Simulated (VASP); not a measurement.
A run of VASP 6.6.1:

File INCAR:

```
ALGO = Normal
EDIFF = 1E-7
EDIFFG = -0.005
ENCUT = 500
GGA = PS
GGA_COMPAT = False
IBRION = 2
ISIF = 3
ISMEAR = -1
LASPH = True
LCHARG = False
LREAL = False
LWAVE = False
NELM = 120
NELMIN = 4
NSW = 32
PREC = Accurate
PSTRESS = 11.0
SIGMA = 0.08
```

File KPOINTS:

```
k-points
0
Gamma
  10 10 10
```

File POSCAR:

```
K
1.0
    3.9070485740      0.0000000000      0.0000000000
    0.0000000000      3.9070485740      0.0000000000
    0.0000000000      0.0000000000      3.9070485740
K
1
Direct
    0.0000000000      0.0000000000      0.0000000000
```

Potentials or basis: VASP PAW PBE potentials, release 64 (K_sv).

Run with:

```console
$ cat potpaw_PBE.64/K_sv/POTCAR > POTCAR
$ mpirun -np 1 vasp_std > vasp.out
```

Hardware: 1 thread of Intel Xeon 8481C, on a shared host.

Question: How long does it take, and how much memory?

Answer: Wall time 14 s on 1 thread of Intel Xeon 8481C, with other jobs on the host, peak memory 0.16 GiB. Counts: scf iterations 13, k points 56, ion steps 1.
